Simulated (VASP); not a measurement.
# Bi2TeO3 (P-62m) in VASP: further runs, part 2 of 2

VASP 6.6.1.

## 3. Single point, PBE

This run uses another cell than the first one, of 44.20 Å³/atom.

Input file INCAR:

```
PREC = Accurate
ENCUT = 520
EDIFF = 1E-6
ISMEAR = 0
SIGMA = 0.1
LREAL = F
LASPH = T
NELM = 100
ALGO = Normal
ISIF = 2
LWAVE = F
LCHARG = F
GGA = PE
NBANDS = 36
```

Input file KPOINTS:

```
regular mesh
0
Gamma
  6 6 2
```

Input file POSCAR:

```
Bi2TeO3
1.0
    5.9373630384      0.0000000000      0.0000000000
   -2.9686815192      5.1419072228      0.0000000000
    0.0000000000      0.0000000000      8.6860939478
Bi Te O
2 1 3
Direct
    0.0000000000      0.0000000000      0.1628854288
    0.0000000000      0.0000000000      0.8371145712
    0.0000000000      0.0000000000      0.5000000000
    0.2672705390      0.0000000000      0.0000000000
    0.0000000000      0.2672705390      0.0000000000
    0.7327294610      0.7327294610      0.0000000000
```

Potentials or basis: VASP PAW PBE potentials, release 64 (Bi_d, Te, O).

On the command line:

```
$ cat potpaw_PBE.64/Bi_d/POTCAR potpaw_PBE.64/Te/POTCAR potpaw_PBE.64/O/POTCAR > POTCAR
$ mpirun -np 1 vasp_std > vasp.out
```

OUTCAR:

```text
PREC = Accurate
   ENCUT = 520
   EDIFF = 1E-6
   ISMEAR = 0
   LREAL = F
   LASPH = T
   NELM = 100
   ISIF = 2
   GGA = PE

 ion  position               nearest neighbor table
   1  0.000  0.000  0.163-   4 2.13   5 2.13   6 2.13   2 2.83   3 2.93
   2  0.000  0.000  0.837-   4 2.13   5 2.13   6 2.13   1 2.83   3 2.93
   3  0.000  0.000  0.500-   1 2.93   2 2.93
   4  0.267  0.000  0.000-   1 2.13   2 2.13
   5  0.000  0.267  0.000-   1 2.13   2 2.13
   6  0.733  0.733  0.000-   1 2.13   2 2.13

  LATTYP: Found a hexagonal cell.
 ALAT       =     5.9373630384
 C/A-ratio  =     1.4629548322

  Lattice vectors:

 A1 = (   5.9373630384,   0.0000000000,   0.0000000000)
 A2 = (  -2.9686815192,   5.1419072228,   0.0000000000)
 A3 = (   0.0000000000,   0.0000000000,   8.6860939478)

Analysis of symmetry for initial positions (statically):
=====================================================================
 Subroutine PRICEL returns:
 Original cell was already a primitive cell.

 Routine SETGRP: Setting up the symmetry group for a
 hexagonal supercell.

 Subroutine GETGRP returns: Found 12 space group operations
 (whereof 12 operations were pure point group operations)
 out of a pool of 24 trial point group operations.

The static configuration has the point symmetry D_3h.

Analysis of symmetry for dynamics (positions and initial velocities):
=====================================================================
 Subroutine PRICEL returns:
 Original cell was already a primitive cell.

 Routine SETGRP: Setting up the symmetry group for a
 hexagonal supercell.

 Subroutine GETGRP returns: Found 12 space group operations
 (whereof 12 operations were pure point group operations)
 out of a pool of 24 trial point group operations.

The dynamic configuration has the point symmetry D_3h.
[... 114 lines left out ...]
   IMIX   =      4    mixing-type and parameters
     AMIX     =   0.40;   BMIX     =  1.00
     AMIX_MAG =   1.60;   BMIX_MAG =  1.00
  volume/ion in A,a.u.               =      44.20       298.25
  Fermi-wavevector in a.u.,A,eV,Ry     =   0.963146  1.820081 12.621438  0.927650
  Thomas-Fermi vector in A             =   2.092666
   LORBIT       =      0    0 simple, 1 ext, 2 COOP (PROOUT), +10 PAW based schemes
   GGA     = PE    functional components
   LHFCALC =     F    Hartree Fock is set to
   AEXX    =    0.0000 exact exchange contribution
   IVDW    =     0    specifies the selected vdW correction
   LEPSILON=     F    determine dielectric tensor
   LRPA    =     F    only Hartree local field effects (RPA)
 non-spin polarized calculation
 Gauss-broadening in eV      SIGMA  =   0.10
  energy-cutoff  :      520.00
  volume of cell :      265.18
 maximum number of plane-waves:      7188
 NGX is ok and might be reduce to    48

 number of electron      54.0000003 magnetization

 Free energy of the ion-electron system (eV)
  ---------------------------------------------------
  ext. energy  EPLUGINS =         0.00000000
  ---------------------------------------------------
  free energy    TOTEN  =       -27.22371409 eV

  energy without entropy =      -27.22371409  energy(sigma->0) =      -27.22371409

 E-fermi :  -0.7541     XC(G=0):  -5.9577

 val. band max:       -1.2009159281   @ k =   0.0000   0.0000   0.5000
 cond. band min:      -0.3173175482   @ k =   0.0000   0.0000   0.5000
 fundamental gap:      0.8835983799
 Fermi energy:        -0.7541494858

 k-point     1 :       0.0000    0.0000    0.0000
  band No.  band energies     occupation
      1     -24.0113      2.00000
      2     -24.0113      2.00000
      3     -23.9778      2.00000
      4     -23.6429      2.00000
      5     -23.6429      2.00000
      6     -23.6429      2.00000
[... 535 lines left out ...]
     35       5.6596      0.00000
     36       6.6081      0.00000

------------------------ aborting loop because EDIFF is reached ----------------------------------------

  FORCE on cell =-STRESS in cart. coord.  units (eV):
  Direction    XX          YY          ZZ          XY          YZ          ZX
  --------------------------------------------------------------------------------------
  -------------------------------------------------------------------------------------
  Total        0.3815505      0.3815505      0.0234818      0.0000000      0.0000000      0.0000000
  in kB        2.3052617      2.3052617      0.1418732      0.0000000      0.0000000      0.0000000
  external PRESSURE =       1.5841322 kB  Pullay stress =       0.0000000 kB

 VOLUME and BASIS-vectors are now :
 -----------------------------------------------------------------------------
  energy-cutoff  :      520.00
  volume of cell :      265.18
      direct lattice vectors                 reciprocal lattice vectors
     5.937363038  0.000000000  0.000000000     0.168424938  0.097240183  0.000000000
    -2.968681519  5.141907223  0.000000000     0.000000000  0.194480366  0.000000000
     0.000000000  0.000000000  8.686093948     0.000000000  0.000000000  0.115126547

 POSITION                                       TOTAL-FORCE (eV/Angst)
 -----------------------------------------------------------------------------------
      0.00000      0.00000      1.41484        -0.000000      0.000000      0.108787
      0.00000      0.00000      7.27126        -0.000000      0.000000     -0.108787
      0.00000      0.00000      4.34305        -0.000000      0.000000      0.000000
      1.58688      0.00000      0.00000         0.070185      0.000000      0.000000
     -0.79344      1.37428      0.00000        -0.035092      0.060782      0.000000
      2.17524      3.76763      0.00000        -0.035092     -0.060782      0.000000
 -----------------------------------------------------------------------------------
    total drift:                               -0.000000     -0.000000      0.000000

  FREE ENERGIE OF THE ION-ELECTRON SYSTEM (eV)
  ---------------------------------------------------
  free  energy   TOTEN  =       -27.2237140883 eV

  energy  without entropy=      -27.2237140883  energy(sigma->0) =      -27.22371409
```

OSZICAR:

```text
N       E                     dE             d eps       ncg     rms          rms(c)
DAV:   1     0.534451044921E+03    0.53445E+03   -0.25076E+04  1040   0.135E+03
DAV:   2     0.385085322825E+02   -0.49594E+03   -0.47932E+03  1184   0.352E+02
DAV:   3    -0.319047608803E+02   -0.70413E+02   -0.69416E+02  1256   0.156E+02
DAV:   4    -0.346169805133E+02   -0.27122E+01   -0.27015E+01  1144   0.355E+01
DAV:   5    -0.347230442106E+02   -0.10606E+00   -0.10598E+00  1388   0.657E+00    0.152E+01
DAV:   6    -0.276594614862E+02    0.70636E+01   -0.28279E+01  1476   0.579E+01    0.762E+00
DAV:   7    -0.273822127084E+02    0.27725E+00   -0.49997E+00  1064   0.121E+01    0.443E+00
DAV:   8    -0.272786202893E+02    0.10359E+00   -0.53194E-01  1172   0.385E+00    0.194E+00
DAV:   9    -0.272184905763E+02    0.60130E-01   -0.75614E-02  1388   0.245E+00    0.364E-01
DAV:  10    -0.272218936611E+02   -0.34031E-02   -0.23745E-02  1132   0.105E+00    0.202E-01
DAV:  11    -0.272237642637E+02   -0.18706E-02   -0.67614E-03  1056   0.419E-01    0.992E-02
DAV:  12    -0.272236982300E+02    0.66034E-04   -0.68058E-04  1204   0.151E-01    0.785E-02
DAV:  13    -0.272236929646E+02    0.52654E-05   -0.32426E-04  1048   0.877E-02    0.200E-02
DAV:  14    -0.272237113437E+02   -0.18379E-04   -0.11792E-04  1340   0.635E-02    0.177E-02
DAV:  15    -0.272237134043E+02   -0.20606E-05   -0.14138E-05  1196   0.304E-02    0.107E-02
DAV:  16    -0.272237140883E+02   -0.68395E-06   -0.30784E-06   984   0.126E-02
   1 F= -.27223714E+02 E0= -.27223714E+02  d E =-.100407E-10
```

Run time: 4.6 min. Hardware: 1 thread of Oxide Virtual Turin-like, shared host; peak memory 0.42 GiB.

What came out:

| Property | Result |
| --- | --- |
| Free energy | -27.2237 eV |
| Pressure | 0.2 GPa |
| Largest force | 0.109 eV/Å |
| Band gap on the k mesh | 0.88 eV |

Forces on the atoms (eV/Å):
```
Bi   0.000  0.000  0.109
Bi   0.000  0.000 -0.109
Te   0.000  0.000  0.000
O    0.070  0.000  0.000
O   -0.035  0.061  0.000
O   -0.035 -0.061  0.000
```

Stress tensor (GPa, compression positive):
```
0.23 0.00 0.00
0.00 0.23 0.00
0.00 0.00 0.01
```

Caveat: spin-orbit coupling is left out, which moves the levels of the heavy elements. A k mesh can miss the band edges.

## 4. Relaxation of cell and atoms, PBE

Input file INCAR:

```
  PREC = Accurate
  ENCUT = 600
  EDIFF = 1E-6
  ISMEAR = 0
  SIGMA = 0.1
  LREAL = False
  LASPH = True
  NELM = 100
  ALGO = Normal
  ISIF = 3
  LWAVE = False
  LCHARG = False
  GGA = PE
  IBRION = 2
  NSW = 90
  EDIFFG = -0.04
```

Input file KPOINTS:

```
Automatic mesh
0
Gamma
  6 6 2
```

Input file POSCAR:

```
Bi2TeO3
1.0
    4.0357366200      0.0000000000      0.0000000000
   -2.0178683100      3.4950504400      0.0000000000
    0.0000000000      0.0000000000      8.9652068100
Bi Te O
2 1 3
Direct
    0.0000000000      0.0000000000      0.1663628100
    0.0000000000      0.0000000000      0.8336371900
    0.0000000000      0.0000000000      0.5000000000
    0.3623560000      0.0000000000      0.0000000000
    0.0000000000      0.3623560000      0.0000000000
    0.6376440000      0.6376440000      0.0000000000
```

Potentials or basis: VASP PAW PBE potentials, release 64 (Bi_d, Te, O).

On the command line:

```
$ cat potpaw_PBE.64/Bi_d/POTCAR potpaw_PBE.64/Te/POTCAR potpaw_PBE.64/O/POTCAR > POTCAR
$ mpirun -np 1 vasp_std > vasp.out
```

OUTCAR:

```text
PREC = Accurate
   ENCUT = 600
   EDIFF = 1E-6
   ISMEAR = 0
   LREAL = False
   LASPH = True
   NELM = 100
   ISIF = 3
   GGA = PE
   IBRION = 2
   NSW = 90
   EDIFFG = -0.04

 ion  position               nearest neighbor table
   1  0.000  0.000  0.166-   4 2.09   5 2.09   6 2.09   2 2.98   3 2.99
   2  0.000  0.000  0.834-   4 2.09   5 2.09   6 2.09   1 2.98   3 2.99
   3  0.000  0.000  0.500-   1 2.99   2 2.99
   4  0.362  0.000  0.000-   1 2.09   2 2.09
   5  0.000  0.362  0.000-   1 2.09   2 2.09
   6  0.638  0.638  0.000-   1 2.09   2 2.09

  LATTYP: Found a hexagonal cell.
 ALAT       =     4.0357366200
 C/A-ratio  =     2.2214548803

  Lattice vectors:

 A1 = (   4.0357366200,   0.0000000000,   0.0000000000)
[... 786 lines left out ...]
  free  energy   TOTEN  =       -24.5060544248 eV

  energy  without entropy=      -24.4619348000  energy(sigma->0) =      -24.48399461

[... ionic steps 4 to 16 ...]

--------------------------------------- Ionic step       17  -------------------------------------------

 number of electron      53.9999982 magnetization

------------------------ aborting loop because EDIFF is reached ----------------------------------------
[... 75 lines left out ...]
--------------------------------------- Ionic step       19  -------------------------------------------

 number of electron      53.9999978 magnetization

 Free energy of the ion-electron system (eV)
  ---------------------------------------------------
  ext. energy  EPLUGINS =         0.00000000
  ---------------------------------------------------
  free energy    TOTEN  =       -26.69186518 eV

  energy without entropy =      -26.69186376  energy(sigma->0) =      -26.69186447

 E-fermi :   1.2255     XC(G=0):  -7.2824

 val. band max:        0.9450173955   @ k =   0.0000   0.0000   0.5000
 cond. band min:       1.4909404959   @ k =   0.0000   0.0000   0.5000
 fundamental gap:      0.5459231004
 Fermi energy:         1.2255481023

 k-point     1 :       0.0000    0.0000    0.0000
  band No.  band energies     occupation
      1     -22.0823      2.00000
      2     -22.0823      2.00000
      3     -22.0549      2.00000
      4     -21.7127      2.00000
      5     -21.7127      2.00000
      6     -21.7126      2.00000
[... 512 lines left out ...]
  FREE ENERGIE OF THE ION-ELECTRON SYSTEM (eV)
  ---------------------------------------------------
  free  energy   TOTEN  =       -26.6918651826 eV

  energy  without entropy=      -26.6918637591  energy(sigma->0) =      -26.69186447

 reached required accuracy - stopping structural energy minimisation
```

CONTCAR:

```text
Bi2TeO3
   1.00000000000000
     5.0991180139540333   -0.0000000000000000   -0.0000000000000000
    -2.5495590069770167    4.4159657446144251   -0.0000000000000000
    -0.0000000000000000    0.0000000000000000    8.6578119564949976
  Bi              Te              O
     2     1     3
Direct
     0.0000000000000000    0.0000000000000000    0.1629787620711842
     0.0000000000000000    0.0000000000000000    0.8370212379288158
     0.0000000000000000    0.0000000000000000    0.5000000000000000
     0.3116684646598527    0.0000000000000000    0.0000000000000000
     0.0000000000022246    0.3116684646643018    0.0000000000000000
     0.6883315353379228    0.6883315353356984    0.0000000000000000

  0.00000000E+00  0.00000000E+00  0.00000000E+00
  0.00000000E+00  0.00000000E+00  0.00000000E+00
  0.00000000E+00  0.00000000E+00  0.00000000E+00
  0.00000000E+00  0.00000000E+00  0.00000000E+00
  0.00000000E+00  0.00000000E+00  0.00000000E+00
  0.00000000E+00  0.00000000E+00  0.00000000E+00
```

Run time: 19 min. Hardware: 1 thread of Oxide Virtual Turin-like, shared host; peak memory 0.27 GiB.

Results:

| Item | Value |
| --- | --- |
| Free energy | -26.6919 eV |
| Relaxed volume | 32.49 Å³/atom |
| Relaxed cell | a = 5.099 Å, b = 5.099 Å, c = 8.658 Å, α = 90.00°, β = 90.00°, γ = 120.00° |
| Space group after relaxing (to 0.1 Å) | P-62m (No. 189) |
| Energy gained by relaxing | 606.6 meV/atom |
| Ionic steps | 19 |
| Pressure after relaxing | -0.1 GPa |
| Largest force after relaxing | 0.040 eV/Å |
| Band gap on the k mesh | 0.55 eV |

Forces on the atoms (eV/Å):
```
Bi   0.000  0.000 -0.040
Bi   0.000  0.000  0.040
Te   0.000  0.000  0.000
O    0.002  0.000  0.000
O   -0.001  0.002  0.000
O   -0.001 -0.002  0.000
```

Stress tensor (GPa, compression positive):
```
-0.05  0.00  0.00
 0.00 -0.05  0.00
 0.00  0.00 -0.17
```

The path:
```tsv
step	energy change (eV)	largest force (eV/Å)	pressure (GPa)	volume (Å³)
1	0.0000	1.6034	18.67	126.46
2	-0.8936	3.7331	-5.53	176.90
3	-1.4536	2.6214	0.87	153.93
4	-2.3000	1.5664	0.09	166.20
5	-2.5625	1.8494	-0.27	176.88
6	-2.9526	3.3505	1.50	184.70
7	-2.9580	3.6993	1.82	185.47
8	-3.2094	2.9054	1.06	189.86
9	-3.5152	0.8828	-0.50	202.78
10	-3.5565	0.6226	-0.74	202.00
11	-3.6226	0.2434	-1.15	199.63
12	-3.6236	0.3774	-1.19	199.28
13	-3.6338	0.1659	0.20	195.44
14	-3.6362	0.0578	-0.23	196.58
15	-3.6382	0.0068	-0.13	196.04
16	-3.6387	0.0603	-0.04	195.59
17	-3.6387	0.0642	-0.03	195.56
18	-3.6390	0.0486	-0.05	195.41
19	-3.6395	0.0395	-0.09	194.95
```

Final structure:
```
CELL_PARAMETERS angstrom
5.09912 0.00000 0.00000
-2.54956 4.41597 0.00000
0.00000 0.00000 8.65781
ATOMIC_POSITIONS crystal
Bi 0.00000 0.00000 0.16298
Bi 0.00000 0.00000 0.83702
Te 0.00000 0.00000 0.50000
O 0.31167 0.00000 0.00000
O 0.00000 0.31167 0.00000
O 0.68833 0.68833 0.00000
```

Caveat: the volume moved by over 15 % at a fixed basis, so the end points are rough; spin-orbit coupling is left out, which moves the levels of the heavy elements.

## 5. Overview

```csv
task,cell,cutoff (eV),gap on the mesh (eV),pressure (GPa),largest force (eV/Å)
single point,"a = 4.036, b = 4.036, c = 8.965 Å, angles 90.0, 90.0, 120.0°, 6 atoms, atomic positions A",520,none,18.7,1.61
single point,"a = 5.937, b = 5.937, c = 8.686 Å, angles 90.0, 90.0, 120.0°, 6 atoms, atomic positions B",520,0.88,0.2,0.11
relaxation of cell and atoms,"relaxed from a = 4.036, b = 4.036, c = 8.965 Å, angles 90.0, 90.0, 120.0°, 6 atoms, atomic positions A",600,0.55,-0.1,0.04
```

Alike in all rows: level PBE; potentials or basis VASP PAW PBE potentials, release 64 (Bi_d, Te, O); no spin polarisation; k mesh 6 × 6 × 2; smearing gaussian 0.1 eV.

Caveats: spin-orbit coupling is left out, which moves the levels of the heavy elements; the stress differs along the axes, from 15 to 20 GPa (at least some runs); forces of over 1 eV/Å act on the atoms, so gaps and moduli don't describe the material at rest (at least some runs); the volume moved by over 15 % at a fixed basis, so the end points are rough (at least some runs).

Absolute energies hang on the potentials; compare differences alone.

The gap in the log of VASP goes by the Fermi energy; the results here count the filled bands.